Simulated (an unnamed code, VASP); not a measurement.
## Two plane-wave programs on Hf3TiN4

```xyz
8
Lattice="4.4905 0.0000 0.0000 0.0000 4.4905 0.0000 0.0000 0.0000 4.4905" Properties=species:S:1:pos:R:3 pbc="T T T"
Hf    2.2452    0.0000    0.0000
Hf    0.0000    0.0000    2.2452
Hf    0.0000    2.2452    0.0000
Ti    2.2452    2.2452    2.2452
N     0.0000    2.2452    2.2452
N     2.2452    2.2452    0.0000
N     0.0000    0.0000    0.0000
N     2.2452    0.0000    2.2452
```

Alike in both runs: task single point; functional PBE; k mesh 4 × 4 × 4; occupations gaussian, width 0.1 eV; collinear spin.

```csv
,VASP,unnamed code
version,VASP 6.6.1,unnamed code
potentials or method,"VASP PAW PBE potentials, release 64 (Hf_pv, Ti_sv, N)","scalar-relativistic, plane waves, PAW"
plane-wave cutoff (eV),520,420
valence electrons in the cell,62,110
```

The unnamed code gave:

```
gap on the k mesh at the Fermi level (eV) : none
pressure (GPa)                            : -0.3
net moment per atom (μB)                  : 0.00
```

**Question.** Which values does VASP return?

**Answer.** gap on the k mesh at the Fermi level (eV): none; pressure (GPa): -2.1; net moment per atom (μB): 0.00.

A gap of «none» marks a metal or a gap that the smearing closes. With one functional, cell and mesh, what is left measures potentials, basis and numerics. VASP's potentials hold 62 valence electrons a cell and the unnamed code's 110, so a difference there can come from the potentials and not from the codes. The unnamed code's warnings: seeded moment not kept.

Neither program's run includes spin-orbit coupling.

Time and hardware:

|  | VASP | unnamed code |
| --- | --- | --- |
| wall time | not given | 6 s |
| run on | 1 core | 4 threads |
| processor | AMD EPYC 7R13 | Arm Neoverse V1 |
| launch command | `mpirun -np 1 vasp_std > vasp.out` | `dft run input.yaml --threads 4 --pin off --max-ram 8192MiB --backend cpu --events-out ev --progress --plain --runs-dir out` |

Each time is that of a single run on a host shared with other jobs, which can slow it. A run may also have computed things that aren't shown. The unnamed code was a development build.
